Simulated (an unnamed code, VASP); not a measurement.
**One calculation of Al, two programs**

```
CELL_PARAMETERS angstrom
0.00000 2.01000 2.01000
2.01000 0.00000 2.01000
2.01000 2.01000 0.00000
ATOMIC_POSITIONS crystal
Al 0.00000 0.00000 0.00000
```

Alike in both runs: task single point; functional LDA; k mesh 8 × 8 × 8; occupations gaussian, width 0.1 eV; no spin polarisation.

```csv
,VASP,unnamed code
version,VASP 6.6.1,unnamed code
potentials or method,"VASP PAW LDA potentials, release 64 (Al), cutoff 500 eV","scalar-relativistic, plane waves, PAW"
valence electrons in the cell,3,3
```

The unnamed code gave:

```
gap on the k mesh at the Fermi level (eV) : none
pressure (GPa)                            : -2.1
```

Which values does VASP return?

gap on the k mesh at the Fermi level (eV): none; pressure (GPa): -2.0.

LDA's correlation is that of Perdew and Zunger in VASP and of Perdew and Wang (1992) in the unnamed code. A gap of «none» marks a metal or a gap that the smearing closes.

Run times:

|  | VASP | unnamed code |
| --- | --- | --- |
| wall time | not given | 0.28 s |
| run on | 1 core | 2 threads |
| processor | Intel Xeon 8259CL | Intel Xeon Platinum 8488C (Sapphire Rapids) |
| launch command | `mpirun -np 1 vasp_std > vasp.out` | `dft run input.yaml --threads 2 --pin off --max-ram 5120MiB --backend cpu --events-out ev --progress --plain --runs-dir out` |

Each time is that of a single run on a host shared with other jobs, which can slow it. A time includes anything else that the run computed. The unnamed code was a development build.
